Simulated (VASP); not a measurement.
Runs of VASP 6.6.1 on Ge. The structure is that of space group P6_3/mmc (No. 194), or close to it. The cells are those of the table. This isn't the form of Ge at room conditions, which is diamond.

| cell | gap on the mesh (eV) | pressure (GPa) | largest force (eV/Å) |
| --- | --- | --- | --- |
| a = 2.909, b = 2.909, c = 4.598 Å, angles 90.0, 90.0, 120.3°, 2 atoms | none | 7.9 | 0.01 |
| a = 3.069, b = 3.069, c = 4.850 Å, angles 90.0, 90.0, 120.3°, 2 atoms | none | -4.3 | 0.02 |
| a = 2.937, b = 2.937, c = 4.642 Å, angles 90.0, 90.0, 120.3°, 2 atoms | none | 5.1 | 0.01 |
| a = 2.991, b = 2.991, c = 4.728 Å, angles 90.0, 90.0, 120.3°, 2 atoms | none | (a) | 0.01 |
| a = 2.964, b = 2.964, c = 4.685 Å, angles 90.0, 90.0, 120.3°, 2 atoms | none | 2.6 | 0.01 |
| a = 3.043, b = 3.043, c = 4.810 Å, angles 90.0, 90.0, 120.3°, 2 atoms | none | -3.1 | 0.02 |
| a = 3.017, b = 3.017, c = 4.769 Å, angles 90.0, 90.0, 120.3°, 2 atoms | none | (b) | 0.01 |

Alike in all rows: task single point; level PBEsol; potentials or basis VASP PAW PBE potentials, release 64 (Ge_d); no spin polarisation; k mesh 11 × 11 × 6; cutoff (eV) 520; smearing methfessel-paxton 0.05 eV.

Question: Fill in the values left out.

Answer: (a) 0.4; (b) -1.6.

Caveats: the PAW data sets were made with another functional, which shifts forces and pressure a little; the stress differs along the axes, from 4 to 14 GPa (at least some runs); the stress differs along the axes, from -7 to 0 GPa (at least some runs); the stress differs along the axes, from 2 to 10 GPa (at least some runs); the stress differs along the axes, from -2 to 5 GPa (at least some runs); the stress differs along the axes, from 0 to 7 GPa (at least some runs); the stress differs along the axes, from -6 to 1 GPa (at least some runs).

A k mesh can miss the band edges, and the runs leave out spin-orbit coupling on Ge.

A gap of «none» marks levels without a gap at the run's occupations.

Run times: 6 timed runs behind this (PBEsol single point; inputs of 2 atoms) took 24 to 29 s of wall time each (median 27 s), on one MPI rank of Intel Xeon 6975P-C (Granite Rapids). Launch command: `mpirun -np 1 vasp_std > vasp.out`. The hosts were shared with other jobs.
